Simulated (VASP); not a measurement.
Crystal: SnF3.

```
Sn F
1.0
     0.00000    4.16050    4.16050
     4.16050    0.00000    4.16050
     4.16050    4.16050    0.00000
Sn F
2 6
Direct
  0.00000 0.00000 0.00000
  0.50000 0.50000 0.50000
  0.72400 0.27600 0.27600
  0.27600 0.27600 0.72400
  0.72400 0.72400 0.27600
  0.72400 0.27600 0.72400
  0.27600 0.72400 0.27600
  0.27600 0.72400 0.72400
```

```yaml
Program: VASP 6.6.1
Task: relaxation of cell and atoms
Functional: PBEsol
Potentials_or_basis: VASP PAW PBE potentials, release 64 (Sn_d, F)
Cutoff: 600 eV
k_mesh: 4 × 4 × 4
Occupations: methfessel-paxton, width 0.02 eV
Spin: no spin polarisation
```

At the start: pressure 17.0 GPa; volume 18.00 Å³/atom.

**Question.** How do energy, volume and symmetry change on relaxing?

**Answer.** Over 9 steps the energy falls by 160.7 meV/atom and the volume is 20.51 Å³/atom (+13.9 %); space group Fm-3m (No. 225, to 0.1 Å) before and after.

Step by step:
| step | energy change (eV) | largest force (eV/Å) | pressure (GPa) | volume (Å³) |
| --- | --- | --- | --- | --- |
| 1 | 0.0000 | 2.9427 | 17.04 | 144.03 |
| 2 | 0.0852 | 1.3001 | -9.06 | 187.74 |
| 3 | -1.2634 | 0.3214 | 0.03 | 161.87 |
| 4 | -1.2664 | 0.2520 | 0.45 | 161.17 |
| 5 | -1.2668 | 0.2154 | 0.67 | 160.81 |
| 6 | -1.2807 | 0.1320 | 0.18 | 162.65 |
| 7 | -1.2850 | 0.0534 | -0.24 | 164.41 |
| 8 | -1.2852 | 0.0445 | 0.19 | 163.80 |
| 9 | -1.2856 | 0.0013 | 0.00 | 164.06 |

Final structure:
```
Sn F
1.0
     0.00000    4.34505    4.34505
     4.34505    0.00000    4.34505
     4.34505    4.34505    0.00000
Sn F
2 6
Direct
  0.00000 0.00000 0.00000
  0.50000 0.50000 0.50000
  0.72954 0.27046 0.27046
  0.27046 0.27046 0.72954
  0.72954 0.72954 0.27046
  0.72954 0.27046 0.72954
  0.27046 0.72954 0.27046
  0.27046 0.72954 0.72954
```

Caveat: the PAW data sets were made with another functional, which shifts forces and pressure a little.

Time and hardware: the PBEsol cell relaxation behind this (8 atoms in its input) needed 5.4 min (wall time) on one MPI rank of Intel Xeon Platinum 8488C (Sapphire Rapids). Command: `mpirun -np 1 vasp_std > vasp.out`. The host was shared with other jobs.
